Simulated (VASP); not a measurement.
Set up this calculation in VASP 6.6.1, as the native input.

```
Task                   : relaxation of cell and atoms
Functional             : PBE
Potentials or basis    : VASP PAW PBE potentials, release 64 (B, As)
Cutoff                 : 600 eV
k mesh                 : 6 × 6 × 4
Occupations            : gaussian, width 0.1 eV
Spin                   : no spin polarisation
Dipole correction      : no
Further INCAR settings : ALGO = Normal; EDIFF = 1e-07; IBRION = 2; EDIFFG = -0.04; NSW = 90; ISIF = 3
```

The structure of B2As3 lies in POSCAR:

```
B2As3
1.0
    3.7955620913      0.0000000000      0.0000000000
   -1.8977810457      3.2870531927      0.0000000000
    0.0000000000      0.0000000000      5.9052780761
B As
2 3
Direct
    0.3333333333      0.6666666667      0.2450000000
    0.6666666667      0.3333333333      0.7550000000
    0.0000000000      0.0000000000      0.0000000000
    0.3333333333      0.6666666667      0.6450000000
    0.6666666667      0.3333333333      0.3550000000
```

These files were run (other wordings do the same):

INCAR

```
SYSTEM = B2As3
  PREC = Accurate
  ENCUT = 600
  EDIFF = 1E-7
  ISMEAR = 0
  SIGMA = 0.1
  LREAL = .False.
  LASPH = .True.
  NELM = 100
  ALGO = Normal
  ISIF = 3
  LWAVE = .False.
  LCHARG = .False.
  GGA = PE
  IBRION = 2
  NSW = 90
  EDIFFG = -0.04
```

KPOINTS

```
Automatic mesh
0
Gamma
  6 6 4
  0 0 0
```

Potentials or basis: VASP PAW PBE potentials, release 64 (B, As).

Launch:

```console
$ cat potpaw_PBE.64/B/POTCAR potpaw_PBE.64/As/POTCAR > POTCAR
$ mpirun -np 1 vasp_std > vasp.out
```

It gave:

```yaml
Relaxed_volume: 15.15 Å³/atom
Relaxed_cell: a = 3.327 Å, b = 3.327 Å, c = 7.903 Å, α = 90.00°, β = 90.00°, γ = 120.00°
Space_group_after_relaxing_to_0.1_Å: P-3m1 (No. 164)
Energy_gained_by_relaxing: 475.7 meV/atom
Ionic_steps: 63
Pressure_after_relaxing: 0.0 GPa
Largest_force_after_relaxing: 0.036 eV/Å
Band_gap_on_the_k_mesh: zero (an odd number of electrons rules out a gap without spin polarisation)
```

Caveat: a cell axis changed by over 15 % at a fixed basis, so the end point is rough; this functional lacks dispersion, which binds layers or chains, so the pressure and a relaxed spacing across them are unreliable; an odd number of electrons without spin polarisation forces a metal; a magnetic or distorted state may lie lower.

Run time: 17 min on 1 thread of Intel(R) Xeon(R) Platinum 8488C (Sapphire Rapids) (shared host), peak memory 0.21 GiB.
